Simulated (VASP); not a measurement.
A run of VASP 6.6.1:

Contents of POSCAR:

```
Tl
1.0
    3.5390101918      0.0000000000      0.0000000000
   -1.7695050959      3.0648727304      0.0000000000
    0.0000000000      0.0000000000      5.5624920705
Tl
2
Direct
    0.3333333333      0.6666666667      0.2500000000
    0.6666666667      0.3333333333      0.7500000000
```

INCAR.step1

```
SYSTEM = Tl
PREC = Accurate ; ENCUT = 520
ISMEAR = -1 ; SIGMA = 0.1
LREAL = .FALSE. ; LASPH = .TRUE.
NELM = 60 ; NBANDS = 20
GGA = PE ; ALGO = Normal
EDIFF = 1E-4 ; LWAVE = .TRUE.
LCHARG = .FALSE.
```

Contents of INCAR.step2:

```
SYSTEM = Tl
PREC = Accurate ; ENCUT = 520
EDIFF = 1E-7 ; ISMEAR = -1
SIGMA = 0.1 ; LREAL = .FALSE.
LASPH = .TRUE. ; NELM = 60
ALGO = Normal ; ISIF = 2
LWAVE = .FALSE. ; LCHARG = .TRUE.
METAGGA = R2SCAN ; LMIXTAU = .TRUE.
LELF = .TRUE. ; LVHAR = .TRUE.
NBANDS = 20 ; ISTART = 1
```

The input KPOINTS:

```
Automatic mesh
0
G
  6 6 4
  0 0 0
```

Potentials or basis: VASP PAW PBE potentials, release 64 (Tl_d).

Run with:

```console
$ cat potpaw_PBE.64/Tl_d/POTCAR > POTCAR
$ cp INCAR.step1 INCAR
$ mpirun -np 1 vasp_std > vasp.out
$ cp INCAR.step2 INCAR
$ mpirun -np 1 vasp_std > vasp.out
```

Hardware: 1 thread of Intel Xeon 8481C, with other jobs on the host.

Q: Estimate the wall time of this run.

A: Wall time 72 s on 1 thread of Intel Xeon 8481C (shared host), peak memory 0.19 GiB. Counts: k points 21.
